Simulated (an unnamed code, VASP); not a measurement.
## Hf4Si: VASP beside the unnamed code

The input INCAR:

```
SYSTEM = Hf4Si
ALGO = Normal
EDIFF = 1E-7
EDIFFG = -0.01
ENCUT = 500
GGA = PE
GGA_COMPAT = .False.
IBRION = 2
ISIF = 3
ISMEAR = 0
KPAR = 8
LASPH = .True.
LCHARG = .False.
LREAL = .False.
LWAVE = .False.
NELM = 120
NELMIN = 4
NSW = 100
PREC = Accurate
SIGMA = 0.1
```

The input KPOINTS:

```
k-points
0
Gamma
  12 12 12
  0 0 0
```

Contents of POSCAR:

```
Hf4Si
1.0
   -1.7431953133      1.7431953133      8.3677249736
    1.7431953133     -1.7431953133      8.3677249736
    1.7431953133      1.7431953133     -8.3677249736
Hf Si
4 1
Direct
    0.1915828886      0.1915828886      0.0000000000
    0.5843793062      0.5843793062      0.0000000000
    0.4156206938      0.4156206938      0.0000000000
    0.8084171114      0.8084171114      0.0000000000
    0.0000000000      0.0000000000      0.0000000000
```

Input for the unnamed code:

```yaml
crystal:
  lattice:
    - [-1.7431953133, 1.7431953133, 8.3677249736]
    - [1.7431953133, -1.7431953133, 8.3677249736]
    - [1.7431953133, 1.7431953133, -8.3677249736]
  atoms:
    - { symbol: Hf, position: [0.1915828886, 0.1915828886, 0.0] }
    - { symbol: Hf, position: [0.5843793062, 0.5843793062, 0.0] }
    - { symbol: Hf, position: [0.4156206938, 0.4156206938, 0.0] }
    - { symbol: Hf, position: [0.8084171114, 0.8084171114, 0.0] }
    - { symbol: Si, position: [0.0, 0.0, 0.0] }
basis:
  ecutwfc: 420
kpoints:
  mp_grid: { grid: [12, 12, 12] }
hamiltonian:
  xc: pbe
scf:
  occupations: { method: gaussian, width: 0.1 }
output:
  forces: true
  stress: true
  eigenvalues: true
relax:
  adjacent_minimum: "off"
  f_tol: 0.01
  max_steps: 80
  cell: { stress_tol: 0.05 }
```

Alike in both runs: task relaxation of cell and atoms; functional PBE; k mesh 12 × 12 × 12; occupations gaussian, width 0.1 eV; no spin polarisation.

```csv
,VASP,unnamed code
version,VASP 6.6.1,unnamed code
potentials or method,"VASP PAW PBE potentials, release 64 (Hf_pv, Si)","scalar-relativistic, plane waves, PAW"
plane-wave cutoff (eV),500,420
valence electrons in the cell,44,108
```

VASP gave:

* gap on the k mesh at the Fermi level, each at its own relaxed structure (eV): none
* relaxed volume (Å³/atom): 20.33
* relaxed length of the cell vector where the two differ most in proportion (Å): 8.802

Task: Estimate the unnamed code's values.

Result: gap on the k mesh at the Fermi level, each at its own relaxed structure (eV): none; relaxed volume (Å³/atom): 20.40; relaxed length of the cell vector where the two differ most in proportion (Å): 8.824.

A gap of «none» marks a metal or a gap that the smearing closes. VASP's potentials hold 44 valence electrons a cell and the unnamed code's 108, so a difference there can come from the potentials and not from the codes.

Spin-orbit coupling is off throughout.

How long it took:

- unnamed code: 94 s of wall time on 1 thread of an AMD EPYC 9R45 (Zen 5), started by `dft run input.yaml --threads 1 --pin off --max-ram 2560MiB --backend cpu --events-out ev --progress --plain --runs-dir out`.

Each run was timed once on a shared host, so it is rough. The unnamed code's time covers its whole relaxation, of 6 steps. The unnamed code was a development build. These times show the scale of the cost.
